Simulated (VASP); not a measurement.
Set up this calculation in VASP 6.6.1, as the native input.

| Property | Result |
| --- | --- |
| Task | single point |
| Functional | PBE |
| Potentials or basis | VASP PAW PBE potentials, release 64 (Bi_d, Te) |
| Cutoff | 520 eV |
| k mesh | 8 × 8 × 8 |
| Occupations | gaussian, width 0.1 eV |
| Spin | no spin polarisation |
| Dipole correction | no |
| Further INCAR settings | ALGO = Normal; EDIFF = 1e-07; NBANDS = 28 |

The structure of BiTe4 lies in POSCAR:

```
BiTe4
1.0
   -3.6110094231      3.6110094231      3.6110094231
    3.6110094231     -3.6110094231      3.6110094231
    3.6110094231      3.6110094231     -3.6110094231
Bi Te
1 4
Direct
    0.0000000000      0.0000000000      0.0000000000
    0.5000000000      0.5000000000      0.5000000000
    0.5000000000      0.0000000000      0.0000000000
    0.0000000000      0.0000000000      0.5000000000
    0.0000000000      0.5000000000      0.0000000000
```

The cell was generated, and may not be a known phase.

One way to write it, as run:

INCAR

```
PREC     = Accurate       # precision mode
ENCUT    = 520            # plane-wave cutoff, eV
EDIFF    = 1E-7           # SCF threshold, eV
ISMEAR   = 0              # smearing method
SIGMA    = 0.1            # smearing width, eV
LREAL    = F              # projectors in reciprocal space
LASPH    = T              # aspherical terms in the spheres
NELM     = 60             # most SCF steps
ALGO     = Normal         # electronic algorithm
ISIF     = 2              # what is computed and relaxed
LWAVE    = F              # write WAVECAR
LCHARG   = T              # write CHGCAR
GGA      = PE             # functional
LELF     = T              # ELF
LVHAR    = T            
NBANDS   = 28             # bands
```

KPOINTS

```
Automatic mesh
0
Gamma
  8 8 8
```

Potentials or basis: VASP PAW PBE potentials, release 64 (Bi_d, Te).

The run is started by

```sh
$ cat potpaw_PBE.64/Bi_d/POTCAR potpaw_PBE.64/Te/POTCAR > POTCAR
$ mpirun -np 1 vasp_std > vasp.out
```

Results of the run:

| Item | Value |
| --- | --- |
| Pressure | 0.0 GPa |
| Band gap on the k mesh | zero (an odd number of electrons rules out a gap without spin polarisation) |

Caveat: spin-orbit coupling is left out, which moves the levels of the heavy elements; an odd number of electrons without spin polarisation forces a metal; a magnetic or distorted state may lie lower.

Run time: 5.6 min on 1 thread of Intel Xeon 8259CL, on a shared host, peak memory 0.4 GiB.
